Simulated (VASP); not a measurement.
Here is a VASP 6.6.1 calculation.

INCAR

```
  PREC = Accurate
  ENCUT = 600
  EDIFF = 1E-7
  ISMEAR = 0
  SIGMA = 0.1
  LREAL = False
  LASPH = True
  NELM = 100
  ALGO = Normal
  ISIF = 3
  LWAVE = False
  LCHARG = False
  GGA = PE
  IBRION = 2
  NSW = 90
  EDIFFG = -0.04
```

File KPOINTS:

```
Automatic mesh
0
Gamma
  4 4 4
```

POSCAR

```
KTi
1.0
    4.3862675369      0.0000000000      0.0000000000
    0.0000000000      4.3862675369      0.0000000000
    0.0000000000      0.0000000000      5.5424304474
K Ti
2 2
Direct
    0.0000000000      0.5000000000      0.2351000000
    0.5000000000      0.0000000000      0.7649000000
    0.0000000000      0.0000000000      0.0000000000
    0.5000000000      0.5000000000      0.0000000000
```

Potentials or basis: VASP PAW PBE potentials, release 64 (K_sv, Ti_sv).

Command:

```bash
$ cat potpaw_PBE.64/K_sv/POTCAR potpaw_PBE.64/Ti_sv/POTCAR > POTCAR
$ mpirun -np 1 vasp_std > vasp.out
```

**Question.** Predict the space group after relaxing (to 0.1 Å).

**Answer.** P4/nmm (No. 129).

**Question.** Estimate the relaxed cell.

**Answer.** a = 3.687 Å, b = 3.687 Å, c = 9.817 Å, α = 90.00°, β = 90.00°, γ = 90.00°.

**Question.** Predict the band gap on the k mesh.

**Answer.** Zero (bands 21 and 22 overlap by 1.06 eV).

Stress tensor (GPa, compression positive):
```
-0.03  0.00  0.00
 0.00 -0.03  0.00
 0.00  0.00  0.10
```

Time and hardware: the PBE cell relaxation behind this (4 atoms in its input) took 19 min of wall time on one MPI rank of Intel Xeon 8259CL. The host was shared with other jobs, which can slow a run.
